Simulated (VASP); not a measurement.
Set up this calculation in VASP 6.6.1, as the native input.

```yaml
Task: single point
Functional: PBEsol
Potentials_or_basis: VASP PAW PBE potentials, release 64 (In_d, As)
Cutoff: 400 eV
k_mesh: 6 × 6 × 4
Occupations: fermi-dirac, width 0.05 eV
Spin: no spin polarisation
Dipole_correction: no
Further_INCAR_settings: ALGO = Normal; EDIFF = 1e-06; NBANDS = 26
```

The structure of InAs lies in POSCAR:

```
InAs
1.0
    3.0436690000      3.0436690000      0.0000000000
   -3.0436690000      3.0436690000      0.0000000000
    0.0000000000      0.0000000000      6.0873370000
In As
2 2
Direct
    0.0000000000      0.0000000000      0.0000000000
    0.5000000000      0.5000000000      0.5000000000
    0.5000000000      0.0000000000      0.2500000000
    0.0000000000      0.5000000000      0.7500000000
```

One way to write it, as run:

INCAR

```
PREC = Accurate
ENCUT = 400
EDIFF = 1E-6
ISMEAR = -1
SIGMA = 0.05
LREAL = False
LASPH = True
NELM = 120
ALGO = Normal
ISIF = 2
LWAVE = False
LCHARG = False
GGA = PS
NBANDS = 26
GGA_COMPAT = False
```

KPOINTS

```
regular mesh
0
Gamma
  6 6 4
```

Potentials or basis: VASP PAW PBE potentials, release 64 (In_d, As).

Launch:

```console
$ cat potpaw_PBE.64/In_d/POTCAR potpaw_PBE.64/As/POTCAR > POTCAR
$ mpirun -np 1 vasp_std > vasp.out
```

It gave:

```json
{"Pressure": "0.1 GPa", "Band gap on the k mesh": "zero (filled and empty bands touch)"}
```

Caveat: semilocal functionals underestimate gaps, and a narrow one can read as zero; the PAW data sets were made with another functional, which shifts forces and pressure a little; spin-orbit coupling is left out, which moves the levels of the heavy elements.

It took 44 s on 1 thread of Intel Xeon 8481C, on a shared host, peak memory 0.2 GiB.
